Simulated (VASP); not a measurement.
## SnP5: single point with PBE

The system is SnP5.

```
Sn P
1.0
     4.88748    0.00000    0.00000
    -2.44374    4.23268    0.00000
     0.00000    0.00000    7.85405
Sn P
1 5
Direct
  0.00000 0.00000 0.50000
  0.50000 0.00000 0.00000
  0.00000 0.50000 0.00000
  0.50000 0.50000 0.00000
  0.00000 0.00000 0.14253
  0.00000 0.00000 0.85747
```

The cell was generated, and may not be a known phase.

* Program: VASP 6.6.1
* Task: single point
* Functional: PBE
* Potentials or basis: VASP PAW PBE potentials, release 64 (Sn_d, P)
* Cutoff: 500 eV
* k mesh: 12 × 12 × 6
* Occupations: gaussian, width 0.1 eV
* Spin: no spin polarisation

| Item | Value |
| --- | --- |
| Pressure | -0.2 GPa |
| Largest force | 0.056 eV/Å |
| Band gap on the k mesh | zero (an odd number of electrons rules out a gap without spin polarisation) |

Forces on the atoms (eV/Å):
```
Sn   0.000  0.000  0.000
P    0.000  0.000  0.000
P    0.000  0.000  0.000
P    0.000  0.000  0.000
P    0.000  0.000 -0.056
P    0.000  0.000  0.056
```

Levels at points of the mesh, in eV from the Fermi level:
```tsv
k point	band 18	band 19	band 20	band 21	band 22	band 23
(0.00, 0.00, 0.00)	-1.47	-0.06	-0.05	-0.05	0.96	0.96
(0.50, 0.00, 0.00)	-2.03	-1.85	-0.86	-0.19	0.62	0.87
(0.00, 0.00, 0.50)	-1.64	-0.06	-0.06	1.88	1.88	2.52
(0.50, 0.00, 0.50)	-1.85	-1.70	-0.55	0.61	0.95	1.13
```

Run time: 4.8 min on 1 thread of Intel(R) Xeon(R) Platinum 8259CL CPU @ 2.50GHz (Skylake/Cascade Lake), on a shared host, peak memory 0.44 GiB.

Caveat: spin-orbit coupling is left out, which moves the levels of the heavy elements; an odd number of electrons without spin polarisation forces a metal; a magnetic or distorted state may lie lower.
